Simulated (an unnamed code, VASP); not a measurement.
**Two plane-wave programs on ZnCu**

Contents of INCAR:

```
PREC     = Accurate       # precision mode
ENCUT    = 520            # plane-wave cutoff, eV
EDIFF    = 1E-7           # SCF threshold, eV
ISMEAR   = 0              # smearing method
SIGMA    = 0.15           # smearing width, eV
LREAL    = F              # projectors in reciprocal space
LASPH    = T              # aspherical terms in the spheres
NELM     = 80             # most SCF steps
ALGO     = Fast           # electronic algorithm
ISIF     = 2              # what is computed and relaxed
LWAVE    = F              # write WAVECAR
LCHARG   = F              # write CHGCAR
GGA      = PS             # functional
NBANDS   = 18             # bands
```

The input KPOINTS:

```
Automatic mesh
0
Gamma
  16 16 16
```

POSCAR

```
ZnCu
1.0
    2.8272000000      0.0000000000      0.0000000000
    0.0000000000      3.0628000000      0.0000000000
    0.0000000000      0.0000000000      2.9450000000
Zn Cu
1 1
Direct
    0.5000000000      0.5000000000      0.5000000000
    0.0000000000      0.0000000000      0.0000000000
```

Input for the unnamed code:

```yaml
crystal:
  lattice:
    - [2.8272, 0.0, 0.0]
    - [0.0, 3.0628, 0.0]
    - [0.0, 0.0, 2.945]
  atoms:
    - { symbol: Zn, position: [0.5, 0.5, 0.5] }
    - { symbol: Cu, position: [0.0, 0.0, 0.0] }
basis:
  ecutwfc: 420
kpoints:
  mp_grid: { grid: [16, 16, 16] }
hamiltonian:
  xc: pbesol
scf:
  occupations: { method: gaussian, width: 0.15 }
output:
  forces: true
  stress: true
  eigenvalues: true
```

Change from the starting cell: strain -0.0400 x Voigt [1, -1, 0, 0, 0, 0], atoms carried along.

Alike in both runs: task single point; functional PBEsol; k mesh 16 × 16 × 16; occupations gaussian, width 0.15 eV; no spin polarisation.

|  | VASP | unnamed code |
| --- | --- | --- |
| version | VASP 6.6.1 | unnamed code |
| potentials or method | VASP PAW PBE potentials, release 64 (Zn, Cu) | scalar-relativistic, plane waves, PAW |
| plane-wave cutoff (eV) | 520 | 420 |
| valence electrons in the cell | 23 | 31 |

```tsv
	VASP	unnamed code	unnamed code less VASP
gap on the k mesh at the Fermi level (eV)	none	none	-
pressure (GPa)	-3.8	-4.4	-0.61
traceless stress, the component that is largest in VASP (GPa)	0.83	0.81	-0.023
```

VASP's potentials were made for PBE, not for PBEsol. A gap of «none» marks a metal or a gap that the smearing closes. With one functional, cell and mesh, what is left measures potentials, basis and numerics. VASP's potentials hold 23 valence electrons a cell and the unnamed code's 31, so a difference there can come from the potentials and not from the codes.

Time and hardware:

- unnamed code: 19 s of wall time on 1 thread of an Arm Neoverse V1, started by `dft run input.yaml --threads 1 --pin off --max-ram 2560MiB --backend cpu --events-out ev --progress --plain --runs-dir out`.

Each run was timed once on a shared host, so it is rough. A time includes anything else that the run computed. The unnamed code was a development build. These times show the scale of the cost.
